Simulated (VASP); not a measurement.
# Al96N95F (a cell with a defect) in VASP: further runs, part 2 of 2

VASP 6.6.1. The steps go on from the part before.

## Step 4: Single point, PBE, collinear spin

Contents of INCAR:

```
SYSTEM = Al96N95F
ALGO = Normal
EDIFF = 1E-6
ENCUT = 520
GGA = PE
ISIF = 2
ISMEAR = 0
ISPIN = 2
LASPH = .TRUE.
LCHARG = .TRUE.
LELF = .TRUE.
LORBIT = 11
LREAL = Auto
LUSENCCL = .FALSE.
LVHAR = .TRUE.
LWAVE = .FALSE.
MAGMOM = 0 0 0 0 0 0 0 0 0.01 0 0 0 0 0 0 0 0 0 0 0 0 0 0 0 0 0 0 0 0 0 0 0 0.05 0 0 0 0 0 0.01 0 0 0 0 0 0 0 0 0 0 0 0 0 0 0 0 0 0 0 0 0 0 0 0 0 0 0 0 0 0 0 0 0 0 0 0 0 0 0 0 0 0 0 0 0 0 0 0 0 0 0 0 0 0 0 0 0 0 0 0 0.01 0 0 0 0 0.02 0 0 0 0 0 0 0 0 0 0 0 0 0 0 0 0 0 0 0.03 0 0 0.01 0 0.05 0 0 0 0 0.02 0 0 0 0 0 0 0 0 0 0 0 0 0 0 0 0 0 0 0.02 0 0 0 0 0 0.01 0 0 0 0 0 0 0 0 0 0 0 0 0 0 0 0 0 0 0 0 0 0 0 0 0 0 0 0 0 0 0 0 0.06
NBANDS = 491
NELECT = 769.0
NELM = 150
NUPDOWN = 1.0
PREC = Accurate
SIGMA = 0.01
```

Contents of KPOINTS:

```
k-points
0
G
  1 1 1
  0 0 0
```

Contents of POSCAR:

```
Al96N95F
1.0
   12.5190278292      0.0000001148      0.0000000000
   -6.2595140140     10.8417960733      0.0000000000
    0.0000000000      0.0000000000     15.0522098900
Al N F
96 95 1
Direct
    0.1666129149      0.0831266680      0.1660768767
    0.0826555183      0.1659842607      0.3314421276
    0.1677457586      0.0837768777      0.5004901332
    0.0834479759      0.1655074855      0.6676152894
    0.1665349409      0.0826242294      0.8339567089
    0.0829608266      0.1659562871      0.9993083930
[... 184 lines left out ...]
    0.8336058825      0.9166308911      0.7935234774
    0.3104945147      0.4416853726      0.4375205111
```

Potentials or basis: VASP PAW PBE potentials, release 64 (Al, N, F).

The run is started by

```console
cat potpaw_PBE.64/Al/POTCAR potpaw_PBE.64/N/POTCAR potpaw_PBE.64/F/POTCAR > POTCAR
mpirun -np 1 vasp_gam > vasp.out
```

OUTCAR:

```text
SYSTEM = Al96N95F
   EDIFF = 1E-6
   ENCUT = 520
   GGA = PE
   ISIF = 2
   ISMEAR = 0
   ISPIN = 2
   LASPH = .TRUE.
   LORBIT = 11
   LREAL = Auto
   NELECT = 769.0
   NELM = 150
   NUPDOWN = 1.0
   PREC = Accurate

 ion  position               nearest neighbor table
   1  0.167  0.083  0.166- 116 1.90 122 1.90  98 1.90  97 1.92   2 3.08  24 3.08  30 3.09   6 3.09
                            20 3.09  26 3.10  19 3.13  91 3.13  25 3.13  31 3.13  73 3.14   7 3.14
   2  0.083  0.166  0.331- 168 1.89  97 1.89 103 1.90 100 1.92  73 3.08   1 3.08   7 3.11  75 3.11
                             9 3.12  92 3.12  20 3.12   3 3.12  74 3.13  26 3.13   8 3.15  32 3.16
   3  0.168  0.084  0.500- 118 1.90 124 1.90  99 1.91 100 1.91  22 3.09  26 3.09   4 3.09  20 3.10
                            28 3.11  33 3.12  21 3.12   2 3.12   9 3.14  93 3.14  27 3.14  75 3.15
   4  0.083  0.166  0.668-  99 1.90 170 1.90 102 1.91 105 1.92   9 3.04  77 3.08   5 3.08  11 3.09
                             3 3.09  75 3.12  22 3.12  94 3.12  76 3.13  34 3.14  28 3.14  10 3.15
   5  0.167  0.083  0.834- 126 1.90 120 1.90 102 1.91 101 1.91  28 3.07   6 3.08  30 3.08  24 3.08
                             4 3.08  22 3.10  95 3.12  23 3.12  77 3.13  11 3.14  35 3.14  29 3.14
   6  0.083  0.166  0.999- 101 1.90 172 1.90 107 1.91  98 1.91   7 3.05   5 3.08  77 3.08  11 3.08
                             1 3.09  73 3.09  96 3.12  24 3.13  78 3.13  30 3.13  36 3.14  12 3.14
   7  0.163  0.332  0.163- 104 1.88  98 1.88 128 1.91 103 1.92  32 2.89  12 3.05   6 3.05  36 3.07
                            79 3.10  73 3.10   2 3.11   8 3.12  13 3.13   1 3.14  31 3.19  37 3.20
   8  0.082  0.417  0.332- 174 1.89 109 1.90 103 1.91 106 1.93  79 3.08  13 3.09  81 3.11  15 3.11
                             9 3.11  80 3.12   7 3.12  74 3.12  14 3.12  32 3.13   2 3.15  38 3.15
   9  0.154  0.327  0.503- 100 1.86 106 1.87 105 1.87 192 2.02  75 3.02  81 3.03  10 3.04   4 3.04
[... 33 lines left out ...]
  26  0.333  0.167  0.333- 121 1.90  97 1.90 127 1.91 124 1.92   3 3.09  25 3.10   1 3.10  31 3.11
                            27 3.11  44 3.12  20 3.13  50 3.13   2 3.13  56 3.13  33 3.14  32 3.18
  27  0.418  0.082  0.500- 141 1.89 147 1.90 124 1.91 123 1.91  33 3.02  45 3.08  46 3.09  44 3.09
                            52 3.09  50 3.09  26 3.11  51 3.12  28 3.12  21 3.12   3 3.14  57 3.14
  28  0.333  0.164  0.669- 129 1.90 123 1.90 126 1.90  99 1.90  33 3.01  29 3.06   5 3.07  35 3.08
                            46 3.10   3 3.11  22 3.11  27 3.12  52 3.12   4 3.14  34 3.14  58 3.17
  29  0.417  0.083  0.834- 126 1.90 149 1.90 143 1.90 125 1.91  28 3.06  48 3.08  30 3.08  54 3.08
                            52 3.10  46 3.10  47 3.12  53 3.12  23 3.13  59 3.13  35 3.14   5 3.14
  30  0.333  0.166  1.000- 125 1.90 101 1.90 130 1.90 122 1.92  31 3.07   5 3.08  29 3.08  35 3.08
                             1 3.09  25 3.09  48 3.12  24 3.13  54 3.13   6 3.13  36 3.13  60 3.14
  31  0.418  0.332  0.165- 151 1.89 122 1.89 128 1.91 127 1.94  32 2.90  60 3.07  30 3.07  36 3.07
                            26 3.11  56 3.11  55 3.11  25 3.11  61 3.13   1 3.13   7 3.19  37 3.19
  32  0.332  0.419  0.312- 103 1.85 132 1.85 127 1.86 192 1.95  37 2.89   7 2.89  31 2.90  38 3.13
                             8 3.13  62 3.15   2 3.16  56 3.18  26 3.18
  33  0.423  0.326  0.507- 124 1.88 129 1.88 153 1.88  28 3.01  58 3.01  27 3.02  57 3.03  34 3.07
                             3 3.12  63 3.13  26 3.14  56 3.15
  34  0.335  0.415  0.666- 129 1.90 105 1.91 134 1.91 131 1.92  33 3.07  35 3.09  11 3.11  41 3.11
                             4 3.14  64 3.14  28 3.14  58 3.14   9 3.15  39 3.15  10 3.16  40 3.16
  35  0.417  0.333  0.834- 126 1.90 155 1.90 131 1.91 130 1.92  58 3.08  28 3.08  60 3.08  30 3.08
                            34 3.09  36 3.10  41 3.13  11 3.13  59 3.14  29 3.14  65 3.14   5 3.14
  36  0.334  0.417  0.000- 130 1.90 107 1.90 136 1.90 128 1.94  37 3.07   7 3.07  31 3.07  41 3.09
                            11 3.09  35 3.10  30 3.13  60 3.13   6 3.14  66 3.14  12 3.14  42 3.14
  37  0.419  0.587  0.163- 133 1.88 157 1.88 128 1.91 132 1.92  32 2.89  42 3.05  66 3.05  36 3.07
                            67 3.10  43 3.10  62 3.11  38 3.12  13 3.13  61 3.14  31 3.19   7 3.20
  38  0.333  0.669  0.332- 138 1.89 109 1.90 132 1.91 135 1.93  43 3.08  13 3.09  45 3.11  39 3.11
                            15 3.11  44 3.12  37 3.12  68 3.12  14 3.12  32 3.13  62 3.15   8 3.15
  39  0.423  0.597  0.503- 159 1.86 135 1.87 134 1.87 192 2.00  69 3.02  45 3.02  40 3.03  64 3.04
                            38 3.11  62 3.12  63 3.14  15 3.14  34 3.15
  40  0.333  0.667  0.668- 111 1.90 140 1.90 137 1.91 134 1.92  39 3.03  17 3.08  47 3.08  41 3.09
                            15 3.10  45 3.11  46 3.11  16 3.12  10 3.12  70 3.13  64 3.15  34 3.16
  41  0.417  0.583  0.834- 137 1.90 161 1.90 131 1.90 136 1.92  66 3.08  42 3.08  36 3.09  64 3.09
[... 385 lines left out ...]
  ext. energy  EPLUGINS =         0.00000000
  ---------------------------------------------------
  free energy    TOTEN  =     -1428.43365232 eV

  energy without entropy =    -1428.43365232  energy(sigma->0) =    -1428.43365232

 E-fermi :   6.0991     XC(G=0): -10.8173

 val. band max:        8.4598990424   @ k =   0.0000   0.0000   0.0000
 cond. band min:       9.3294030174   @ k =   0.0000   0.0000   0.0000
 fundamental gap:      0.8695039750
 Fermi energy:         8.5632802427

 spin component 1

 k-point     1 :       0.0000    0.0000    0.0000
  band No.  band energies     occupation
      1     -19.2339      1.00000
      2      -9.0826      1.00000
      3      -8.7067      1.00000
      4      -8.6628      1.00000
      5      -8.4245      1.00000
      6      -8.4015      1.00000
[... 388 lines left out ...]
    395      11.4252      0.00000
    396      11.5049      0.00000
 Fermi energy:         6.0991434814

 spin component 2

 k-point     1 :       0.0000    0.0000    0.0000
  band No.  band energies     occupation
      1     -19.1258      1.00000
      2      -9.0784      1.00000
      3      -8.7019      1.00000
      4      -8.6598      1.00000
      5      -8.4182      1.00000
      6      -8.3917      1.00000
[... 388 lines left out ...]
    395      11.4834      0.00000
    396      11.5526      0.00000
 [bands above 396 left out]

------------------------ aborting loop because EDIFF is reached ----------------------------------------

  FORCE on cell =-STRESS in cart. coord.  units (eV):
  Direction    XX          YY          ZZ          XY          YZ          ZX
  --------------------------------------------------------------------------------------
  -------------------------------------------------------------------------------------
  Total       -2.9423819     -4.0826381     -9.4651828     -1.3093023     -1.3021710      2.1141422
  in kB       -2.3074777     -3.2016906     -7.4227953     -1.0267824     -1.0211898      1.6579548
  external PRESSURE =      -4.3106545 kB  Pullay stress =       0.0000000 kB

 VOLUME and BASIS-vectors are now :
 -----------------------------------------------------------------------------
  energy-cutoff  :      520.00
  volume of cell :     2043.02
      direct lattice vectors                 reciprocal lattice vectors
    12.519027829  0.000000115  0.000000000     0.079878407  0.046117821 -0.000000000
    -6.259514014 10.841796073  0.000000000    -0.000000001  0.092235640  0.000000000
     0.000000000  0.000000000 15.052209890     0.000000000 -0.000000000  0.066435428

 POSITION                                       TOTAL-FORCE (eV/Angst)
 -----------------------------------------------------------------------------------
      1.56550      0.90124      2.49982        -0.000589     -0.003138      0.000241
     -0.00421      1.79957      4.98894        -0.001282     -0.001657      0.011224
      1.57561      0.90829      7.53348         0.000462     -0.004104     -0.000782
      0.00869      1.79440     10.04909        -0.005871      0.000940      0.005511
      1.56767      0.89580     12.55289         0.002536     -0.001971     -0.000458
     -0.00022      1.79926     15.04180        -0.000079     -0.004316      0.001226
[... 184 lines left out ...]
      4.69827      9.93793     11.94428         0.000269      0.000634     -0.000789
      1.12235      4.78866      6.58565        -0.003419     -0.008415      0.008497
 -----------------------------------------------------------------------------------
    total drift:                                0.024997     -0.001091     -0.023874

  FREE ENERGIE OF THE ION-ELECTRON SYSTEM (eV)
  ---------------------------------------------------
  free  energy   TOTEN  =     -1428.4336523161 eV

  energy  without entropy=    -1428.4336523161  energy(sigma->0) =    -1428.43365232

 total charge

# of ion       s       p       d       tot
------------------------------------------
    1        0.364   0.430   0.000   0.794
    2        0.364   0.431   0.000   0.795
    3        0.362   0.427   0.000   0.789
    4        0.364   0.430   0.000   0.794
    5        0.365   0.432   0.000   0.797
    6        0.365   0.432   0.000   0.797
[... 184 lines left out ...]
  191        1.220   2.628   0.000   3.848
  192        1.755   4.390   0.000   6.145
--------------------------------------------------
tot        152.714 295.461   0.000 448.175

 magnetization (x)

# of ion       s       p       d       tot
------------------------------------------
    1       -0.000   0.000   0.000   0.000
    2       -0.000  -0.000   0.000  -0.000
    3       -0.000  -0.000   0.000  -0.000
    4        0.000   0.000   0.000   0.001
    5        0.000   0.000   0.000   0.000
    6        0.000   0.000   0.000   0.000
[... 184 lines left out ...]
  191        0.000  -0.000   0.000   0.000
  192        0.018   0.034   0.000   0.052
--------------------------------------------------
tot          0.126   0.249   0.000   0.375
```

It took 8 min on 1 × NVIDIA H100 80GB with 1 thread of Intel Xeon 8481C, shared host; peak memory 2.7 GiB.

What came out:

```
Free energy                                           : -1428.4337 eV
Largest force                                         : 0.030 eV/Å
Net moment                                            : 1.00 μB per cell
Site moments                                          : Al +0.00, -0.00, +0.01, +0.10 (each value once); N -0.00, +0.00, +0.01, +0.02, +0.04 (each value once); F +0.05 μB
Valence electrons inside the program's atomic spheres : Al 0.79, 0.80, 0.81, 0.78 (each value once); N 3.85, 3.86, 3.84, 3.83 (each value once); F 6.14
```

Caveat: the k points lie up to 0.58 Å⁻¹ apart; the cell carries a net charge on a neutralising background, which shifts energy and pressure; the cell is charged against a uniform background, so pressure and absolute levels hang on convention; the total moment is fixed, so each spin has its own Fermi level and the state may be an excited one.
